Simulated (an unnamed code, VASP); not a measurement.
# Two plane-wave programs on BaTiO3

POSCAR

```
BaTiO3
1.0
    2.8400536833      1.6397057586      2.3314328269
   -2.8400536833      1.6397057586      2.3314328269
    0.0000000000     -3.2794115171      2.3314328269
Ba Ti O
1 1 3
Direct
   -0.0222352749     -0.0222352749     -0.0222352749
    0.5162478494      0.5162478494      0.5162478494
    0.4897536543      0.4897536543      0.9801597377
    0.4897536543      0.9801597377      0.4897536543
    0.9801597377      0.4897536543      0.4897536543
```

INCAR.step1

```
SYSTEM = BaTiO3
PREC = Accurate
ENCUT = 1480
ISMEAR = 0
SIGMA = 0.05
LREAL = .False.
LASPH = .True.
NELM = 120
NBANDS = 28
GGA = PE
ALGO = Normal
EDIFF = 1E-5
LWAVE = .True.
LCHARG = .False.
GGA_COMPAT = .False.
```

Contents of INCAR.step2:

```
SYSTEM = BaTiO3
PREC = Accurate
ENCUT = 1480
EDIFF = 1E-6
ISMEAR = 0
SIGMA = 0.05
LREAL = .False.
LASPH = .True.
NELM = 120
ALGO = Normal
ISIF = 2
LWAVE = .False.
LCHARG = .False.
METAGGA = R2SCAN
LMIXTAU = .True.
NBANDS = 28
ISTART = 1
GGA_COMPAT = .False.
```

The input KPOINTS:

```
regular mesh
0
Gamma
  6 6 6
  0 0 0
```

Input for the unnamed code:

```yaml
crystal:
  lattice:
    - [2.8400536833, 1.6397057586, 2.3314328269]
    - [-2.8400536833, 1.6397057586, 2.3314328269]
    - [0.0, -3.2794115171, 2.3314328269]
  atoms:
    - { symbol: Ba, position: [-0.0222352749, -0.0222352749, -0.0222352749] }
    - { symbol: Ti, position: [0.5162478494, 0.5162478494, 0.5162478494] }
    - { symbol: O, position: [0.4897536543, 0.4897536543, 0.9801597377] }
    - { symbol: O, position: [0.4897536543, 0.9801597377, 0.4897536543] }
    - { symbol: O, position: [0.9801597377, 0.4897536543, 0.4897536543] }
basis:
  ecutwfc: 500
kpoints:
  mp_grid: { grid: [6, 6, 6] }
hamiltonian:
  xc: r2scan
scf:
  occupations: { method: gaussian, width: 0.05 }
output:
  forces: true
  stress: true
  eigenvalues: true
```

Change from the starting cell: all Ba atoms moved +0.175 Å, as atom 1 towards its neighbour atom 2 (Ti) at 3.403 Å.

Alike in both runs: task single point; functional r2SCAN; k mesh 6 × 6 × 6; occupations gaussian, width 0.05 eV; no spin polarisation.

|  | VASP | unnamed code |
| --- | --- | --- |
| version | VASP 6.6.1 | unnamed code |
| potentials or method | VASP PAW PBE potentials, release 64 (Ba_sv, Ti_sv, O_h) | scalar-relativistic, plane waves, PAW |
| plane-wave cutoff (eV) | 1480 | 500 |
| valence electrons in the cell | 40 | 40 |

```tsv
	VASP	unnamed code	unnamed code less VASP
gap on the k mesh at the Fermi level (eV)	2.83	2.85	+0.018
least direct gap on the mesh (eV)	3.29	3.27	-0.018
pressure (GPa)	2.3	0.5	-1.80
traceless stress, the component that is largest in VASP (GPa)	0.87	0.91	+0.048
rms of the force components (eV/Å)	0.372	0.338	-0.0343
```

VASP's potentials were made for PBE, not for r2SCAN. Atom by atom the forces differ by 0.059 eV/Å (rms over components). With one functional, cell and mesh, what is left measures potentials, basis and numerics.

Neither program's run includes spin-orbit coupling.

How long it took:

- unnamed code: 5.8 s of wall time on 1 thread of an Intel Xeon 6975P-C (Granite Rapids), started by `dft run input.yaml --threads 1 --pin off --max-ram 2560MiB --backend cpu --events-out ev --progress --plain --runs-dir out`.

Each run was timed once on a host shared with other jobs, which can slow it. A run may also have computed things that aren't shown. The unnamed code was a development build.
